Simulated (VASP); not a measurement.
Here is a VASP 6.6.1 calculation.

The input INCAR:

```
PREC = Accurate
ENCUT = 600
EDIFF = 1E-6
ISMEAR = 0
SIGMA = 0.2
LREAL = False
LASPH = True
NELM = 120
ALGO = Normal
ISIF = 2
LWAVE = False
LCHARG = False
GGA = PE
NBANDS = 29
GGA_COMPAT = False
```

File KPOINTS:

```
Automatic mesh
0
Gamma
  5 5 3
```

File POSCAR:

```
Ta2B2C3
1.0
    3.2305602783      0.0000000023      0.0000000000
   -1.6152801412      2.7977472683      0.0000000000
    0.0000000000      0.0000000000      7.4126600324
Ta B C
2 2 3
Direct
    0.0000000000      0.0000000000      0.7918914698
    0.0000000000      0.0000000000      0.2081085302
    0.3333333333      0.6666666667      0.0000000000
    0.6666666667      0.3333333333      0.0000000000
    0.3333333333      0.6666666667      0.5000000000
    0.6666666667      0.3333333333      0.5000000000
    0.0000000000      0.0000000000      0.5000000000
```

Potentials or basis: VASP PAW PBE potentials, release 64 (Ta_pv, B, C).

Run with:

```sh
$ cat potpaw_PBE.64/Ta_pv/POTCAR potpaw_PBE.64/B/POTCAR potpaw_PBE.64/C/POTCAR > POTCAR
$ mpirun -np 1 vasp_std > vasp.out
```

(1) Predict the largest force.

(2) Predict the band gap on the k mesh.

(3) Predict the pressure.

## Answers

(1) 0.007 eV/Å.

(2) zero (bands 20 and 21 overlap by 1.80 eV).

(3) 0.0 GPa.

Caveat: the k points lie up to 0.45 Å⁻¹ apart, too coarse for converged energies and pressures of a metal; spin-orbit coupling is left out, which moves the levels of the heavy elements.

Cost: the PBE single point behind this (7 atoms in its input) took 60 s of wall time on one MPI rank of Intel Xeon 8481C. The host was shared, so the time is rough.
